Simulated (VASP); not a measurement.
# Cl (Fd-3m) in VASP: single point with PBE

Aim: the single point of Cl with PBE.

Program: VASP 6.6.1. These are calculated values, not measurements. Logs are shortened: lines on timing, memory, paths and dates and some standing lists are left out, and cuts for length are marked.

### Step 1. The cell of the first run

It takes space group Fd-3m (No. 227, cubic). The conventional cell has a = 6.566 Å, b = 6.566 Å, c = 6.566 Å, α = 90.00°, β = 90.00°, γ = 90.00°. Cl (site symmetry -43m) has 4 Cl at 2.84 Å within 3.7 Å.

### Step 2. Single point, PBE

Input file INCAR:

```
PREC = Accurate
ENCUT = 500
EDIFF = 1E-6
ISMEAR = -1
SIGMA = 0.05
LREAL = False
LASPH = True
NELM = 120
ALGO = Normal
ISIF = 2
LWAVE = False
LCHARG = False
GGA = PE
NBANDS = 14
GGA_COMPAT = False
```

Input file KPOINTS:

```
regular mesh
0
Gamma
  11 11 11
```

Input file POSCAR:

```
Cl
1.0
    0.0000000000      3.2831259344      3.2831259344
    3.2831259344      0.0000000000      3.2831259344
    3.2831259344      3.2831259344      0.0000000000
Cl
2
Direct
   -0.1250000000     -0.1250000000     -0.1250000000
    0.1250000000      0.1250000000      0.1250000000
```

Potentials or basis: VASP PAW PBE potentials, release 64 (Cl).

Started as:

```
$ cat potpaw_PBE.64/Cl/POTCAR > POTCAR
$ mpirun -np 1 vasp_std > vasp.out
```

OUTCAR:

```text
PREC = Accurate
   ENCUT = 500
   EDIFF = 1E-6
   ISMEAR = -1
   LREAL = False
   LASPH = True
   NELM = 120
   ISIF = 2
   GGA = PE

 ion  position               nearest neighbor table
   1  0.875  0.875  0.875-
   2  0.125  0.125  0.125-

  LATTYP: Found a face centered cubic cell.
 ALAT       =     6.5662518688

  Lattice vectors:

 A1 = (   0.0000000000,   3.2831259344,   3.2831259344)
 A2 = (   3.2831259344,   0.0000000000,   3.2831259344)
 A3 = (   3.2831259344,   3.2831259344,   0.0000000000)

Analysis of symmetry for initial positions (statically):
=====================================================================
 Subroutine PRICEL returns:
 Original cell was already a primitive cell.

 Routine SETGRP: Setting up the symmetry group for a
 face centered cubic supercell.

 Subroutine GETGRP returns: Found 48 space group operations
 (whereof 12 operations were pure point group operations)
 out of a pool of 48 trial point group operations.

The static configuration has the point symmetry D_3d.
 The point group associated with its full space group is O_h .

Analysis of symmetry for dynamics (positions and initial velocities):
=====================================================================
 Subroutine PRICEL returns:
 Original cell was already a primitive cell.

 Routine SETGRP: Setting up the symmetry group for a
 face centered cubic supercell.

 Subroutine GETGRP returns: Found 48 space group operations
 (whereof 12 operations were pure point group operations)
 out of a pool of 48 trial point group operations.

The dynamic configuration has the point symmetry D_3d.
 The point group associated with its full space group is O_h .

 Subroutine INISYM returns: Found 48 space group operations
 (whereof 12 operations are pure point group operations),
 and found     1 'primitive' translations

----------------------------------------------------------------------------------------

                                     Primitive cell

  volume of cell :      70.7771

  direct lattice vectors                    reciprocal lattice vectors
     0.000000000  3.283125934  3.283125934    -0.152293884  0.152293884  0.152293884
     3.283125934  0.000000000  3.283125934     0.152293884 -0.152293884  0.152293884
     3.283125934  3.283125934  0.000000000     0.152293884  0.152293884 -0.152293884

  length of vectors
     4.643041223  4.643041223  4.643041223     0.263780745  0.263780745  0.263780745

  position of ions in fractional coordinates (direct lattice)
     0.875000000  0.875000000  0.875000000
     0.125000000  0.125000000  0.125000000

  ion indices of the primitive-cell ions
   primitive index   ion index
                 1           1
                 2           2

----------------------------------------------------------------------------------------

 KPOINTS: regular mesh

Automatic generation of k-mesh.
 Grid dimensions read from file:
 generate k-points for:   11   11   11

 Generating k-lattice:

  Cartesian coordinates                     Fractional coordinates (reciprocal lattice)
    -0.013844899  0.013844899  0.013844899     0.090909091  0.000000000  0.000000000
     0.013844899 -0.013844899  0.013844899     0.000000000  0.090909091  0.000000000
     0.013844899  0.013844899 -0.013844899     0.000000000  0.000000000  0.090909091

  Length of vectors
     0.023980068  0.023980068  0.023980068

  Shift w.r.t. Gamma in fractional coordinates (k-lattice)
     0.000000000  0.000000000  0.000000000

 Subroutine IBZKPT returns following result:
 ===========================================

 Found     56 irreducible k-points:

 Following reciprocal coordinates:
            Coordinates               Weight
  0.000000  0.000000  0.000000      1.000000
  0.090909  0.000000  0.000000      8.000000
  0.181818  0.000000  0.000000      8.000000
  0.272727  0.000000  0.000000      8.000000
  0.363636  0.000000  0.000000      8.000000
  0.454545  0.000000  0.000000      8.000000
[... 16 lines left out ...]
 -0.272727  0.181818  0.000000     24.000000
 -0.181818  0.181818  0.000000     12.000000
 [... further k-points ...]
   k-points           NKPTS =     56   k-points in BZ     NKDIM =     56   number of bands    NBANDS=     14
   number of dos      NEDOS =    301   number of ions     NIONS =      2
   total plane-waves  NPLWV =  46656
   dimension x,y,z NGX =    36 NGY =   36 NGZ =   36
   dimension x,y,z NGXF=    72 NGYF=   72 NGZF=   72
   ions per type =               2
   NGX,Y,Z   is equivalent  to a cutoff of  12.89, 12.89, 12.89 a.u.
   NGXF,Y,Z  is equivalent  to a cutoff of  25.78, 25.78, 25.78 a.u.
 SYSTEM =  unknown system
   PREC   = accura    normal or accurate (medium, high low for compatibility)
   ISTART =      0    job   : 0-new  1-cont  2-samecut
   ICHARG =      2    charge: 1-file 2-atom 10-const
   ISPIN  =      1    spin polarized calculation?
   LNONCOLLINEAR =      F non collinear calculations
   LSORBIT =      F    spin-orbit coupling
   LASPH  =      T    aspherical Exc in radial PAW
   ENCUT  =  500.0 eV  36.75 Ry    6.06 a.u.   8.47  8.47  8.47*2*pi/ulx,y,z
   NELM   =    120;   NELMIN=  2; NELMDL= -5     # of ELM steps
   EDIFF  = 0.1E-05   stopping-criterion for ELM
   LREAL  =      F    real-space projection
   EDIFFG = 0.1E-04   stopping-criterion for IOM
   NSW    =      0    number of steps for IOM
   IBRION =     -1    ionic relax: 0-MD 1-quasi-New 2-CG
   NFREE  =      0    steps in history (QN), initial steepest desc. (CG)
   ISIF   =      2    stress and relaxation
   ISYM   =      2    0-nonsym 1-usesym 2-fastsym
   POTIM  = 0.5000    time-step for ionic-motion
   TEBEG  =    0.0;   TEEND  =   0.0 temperature during run
   PSTRESS=    0.0 pullay stress
   NELECT =      14.0000    total number of electrons
   NUPDOWN=      -1.0000    fix difference up-down
   EMIN   =  10.00;   EMAX   =-10.00  energy-range for DOS
   EFERMI =   0.00;   METHOD = LEGACY
   ISMEAR =    -1;   SIGMA  =   0.05  broadening in eV -4-tet -1-fermi 0-gaus
   EFERMI_NEDOS =   21; number of points for ismear=-14 and -15
   IALGO  =     38    algorithm
   IMIX   =      4    mixing-type and parameters
     AMIX     =   0.40;   BMIX     =  1.00
     AMIX_MAG =   1.60;   BMIX_MAG =  1.00
  volume/ion in A,a.u.               =      35.39       238.81
  Fermi-wavevector in a.u.,A,eV,Ry     =   0.953864  1.802542 12.379360  0.909857
  Thomas-Fermi vector in A             =   2.082559
   LORBIT       =      0    0 simple, 1 ext, 2 COOP (PROOUT), +10 PAW based schemes
   GGA     = PE    functional components
   LHFCALC =     F    Hartree Fock is set to
   AEXX    =    0.0000 exact exchange contribution
   IVDW    =     0    specifies the selected vdW correction
   LEPSILON=     F    determine dielectric tensor
   LRPA    =     F    only Hartree local field effects (RPA)
 non-spin polarized calculation
  energy-cutoff  :      500.00
  volume of cell :       70.78
 maximum number of plane-waves:      1823
 NGX is ok and might be reduce to    36

 number of electron      14.0000003 magnetization

 Free energy of the ion-electron system (eV)
  ---------------------------------------------------
  ext. energy  EPLUGINS =         0.00000000
  ---------------------------------------------------
  free energy    TOTEN  =        -1.98875883 eV

  energy without entropy =       -1.94135447  energy(sigma->0) =       -1.96505665

 E-fermi :  -1.7046     XC(G=0):  -6.8815

 val. band max:       -1.7080278876   @ k =   0.4545   0.1818   0.0909
 cond. band min:      -1.7024525077   @ k =  -0.2727   0.1818   0.0000
 fundamental gap:      0.0055753799
 Fermi energy:        -1.7045520288

 k-point     1 :       0.0000    0.0000    0.0000
  band No.  band energies     occupation
      1     -16.5311      2.00000
      2     -14.3862      2.00000
      3      -4.2016      2.00000
      4      -4.2016      2.00000
      5      -4.2016      2.00000
      6      -2.4678      2.00000
      7      -2.4678      2.00000
      8      -2.4678      2.00000
      9       4.7635      0.00000
     10       9.0000      0.00000
     11       9.0000      0.00000
     12      10.4301      0.00000
     13      10.4301      0.00000
     14      10.4301      0.00000

 k-point     2 :       0.0909    0.0000    0.0000
  band No.  band energies     occupation
      1     -16.5030      2.00000
      2     -14.4255      2.00000
      3      -4.2384      2.00000
      4      -4.2384      2.00000
      5      -4.2324      2.00000
      6      -2.4374      2.00000
      7      -2.4208      2.00000
      8      -2.4208      2.00000
      9       4.9209      0.00000
     10       8.8314      0.00000
     11       8.8314      0.00000
     12      10.2954      0.00000
     13      10.7684      0.00000
     14      10.7684      0.00000

 k-point     3 :       0.1818    0.0000    0.0000
  band No.  band energies     occupation
      1     -16.4223      2.00000
      2     -14.5359      2.00000
      3      -4.3285      2.00000
      4      -4.3285      2.00000
      5      -4.3218      2.00000
      6      -2.3382      1.99999
      7      -2.3038      1.99999
      8      -2.3038      1.99999
      9       5.3419      0.00000
     10       8.5941      0.00000
     11       8.5941      0.00000
     12       9.9918      0.00000
     13      11.3093      0.00000
     14      11.4199      0.00000
[... 324 lines left out ...]
 k-point    23 :      -0.2727    0.1818    0.0000
  band No.  band energies     occupation
      1     -16.1200      2.00000
      2     -14.9201      2.00000
      3      -4.9322      2.00000
      4      -4.5233      2.00000
      5      -4.0967      2.00000
      6      -2.3909      2.00000
      7      -2.0343      1.99727
      8      -1.7025      0.97901
      9       6.4354      0.00000
     10       8.0363      0.00000
     11       8.1680      0.00000
     12       9.5770      0.00000
     13      11.2363      0.00000
     14      11.6298      0.00000

 k-point    24 :      -0.1818    0.1818    0.0000
  band No.  band energies     occupation
      1     -16.2550      2.00000
      2     -14.7538      2.00000
      3      -4.7654      2.00000
      4      -4.4177      2.00000
      5      -4.1584      2.00000
      6      -2.4057      2.00000
      7      -2.1770      1.99984
      8      -1.8620      1.91777
      9       6.0538      0.00000
     10       8.1046      0.00000
     11       8.3238      0.00000
     12      10.1036      0.00000
     13      10.9409      0.00000
     14      11.5692      0.00000

 [... further k-points ...]

------------------------ aborting loop because EDIFF is reached ----------------------------------------

  FORCE on cell =-STRESS in cart. coord.  units (eV):
  Direction    XX          YY          ZZ          XY          YZ          ZX
  --------------------------------------------------------------------------------------
  -------------------------------------------------------------------------------------
  Total       -0.3814401     -0.3814401     -0.3814401      0.0000000      0.0000000      0.0000000
  in kB       -8.6346406     -8.6346406     -8.6346406      0.0000000      0.0000000      0.0000000
  external PRESSURE =      -8.6346406 kB  Pullay stress =       0.0000000 kB

 VOLUME and BASIS-vectors are now :
 -----------------------------------------------------------------------------
  energy-cutoff  :      500.00
  volume of cell :       70.78
      direct lattice vectors                 reciprocal lattice vectors
     0.000000000  3.283125934  3.283125934    -0.152293884  0.152293884  0.152293884
     3.283125934  0.000000000  3.283125934     0.152293884 -0.152293884  0.152293884
     3.283125934  3.283125934  0.000000000     0.152293884  0.152293884 -0.152293884

 POSITION                                       TOTAL-FORCE (eV/Angst)
 -----------------------------------------------------------------------------------
      5.74547      5.74547      5.74547         0.000000      0.000000      0.000000
      0.82078      0.82078      0.82078        -0.000000     -0.000000     -0.000000
 -----------------------------------------------------------------------------------
    total drift:                               -0.000000      0.000000      0.000000

  FREE ENERGIE OF THE ION-ELECTRON SYSTEM (eV)
  ---------------------------------------------------
  free  energy   TOTEN  =        -1.9887588330 eV

  energy  without entropy=       -1.9413544725  energy(sigma->0) =       -1.96505665
```

Wall time 29 s (1 thread of Intel Xeon 8481C, shared host); peak memory 0.21 GiB.

What came out:

| Quantity | Value |
| --- | --- |
| Free energy | -1.9888 eV |
| Pressure | -0.9 GPa |
| Band gap on the k mesh | zero (bands 7 and 8 overlap by 1.04 eV) |

Levels at points of the mesh, in eV from the Fermi level:
```
           k point  band 4  band 5  band 6  band 7  band 8  band 9  band 10  band 11
(0.00, 0.00, 0.00)   -2.50   -2.50   -0.76   -0.76   -0.76    6.47    10.70    10.70
```
